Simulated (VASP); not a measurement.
Runs of VASP 6.6.1 on Na2ICl. The structure is trigonal, space group R-3m (No. 166). The conventional cell has a = 4.283 Å, b = 4.283 Å, c = 20.933 Å, α = 90.00°, β = 90.00°, γ = 120.00°. Cl (site symmetry -3m) has 6 Na at 2.91 Å within 3.8 Å. I (site symmetry -3m) has 6 Na at 3.16 Å and 6 Cl at 4.28 Å and 6 I at 4.28 Å within 4.3 Å. Na (site symmetry 3m) has 3 Cl at 2.91 Å and 3 I at 3.16 Å and 3 Na at 3.93 Å within 4.0 Å. 

| level | cutoff (eV) | smearing | gap on the mesh (eV) | pressure (GPa) | largest force (eV/Å) |
| --- | --- | --- | --- | --- | --- |
| r2SCAN | 550 | gaussian 0.01 eV | 3.88 | -0.1 | 0.01 |
| PBE | 500 | fermi-dirac 0.05 eV | 3.19 | 0.7 | - |
| PBE | 500 | methfessel-paxton 0.05 eV | 3.19 | 0.7 | - |
| PBE+D4 | 500 | gaussian 0.01 eV | 3.19 | -0.1 | 0.01 |
| PBE | 500 | fermi-dirac 0.001 eV | 3.19 | 0.7 | - |
| PBE | 500 | methfessel-paxton 0.5 eV | (a) | 0.7 | - |
| PBE | 500 | tetrahedron | 3.19 | 0.7 | - |

Alike in all rows: task single point; potentials or basis VASP PAW PBE potentials, release 64 (Cl, I, Na_pv); no spin polarisation; cell as given; k mesh 6 × 6 × 6.

Q: Fill in the values left out.

A: (a) 3.20.

Caveats: spin-orbit coupling is left out, which moves the levels of the heavy elements; the PAW data sets were made with another functional, which shifts forces and pressure a little (at least some runs).

A k mesh can miss the band edges, and the runs leave out spin-orbit coupling on I.

Wall time of the runs with 4 atoms in the input: PBE+D4 single point, 1.7 min; PBE single point (5 runs), 1.7 to 2.2 min each; r2SCAN single point, 7.8 min. They ran on one MPI rank of Intel Xeon 6975P-C (Granite Rapids). Launch command: `mpirun -np 1 vasp_std > vasp.out`. This isn't a like-for-like benchmark. The hosts were shared with other jobs.
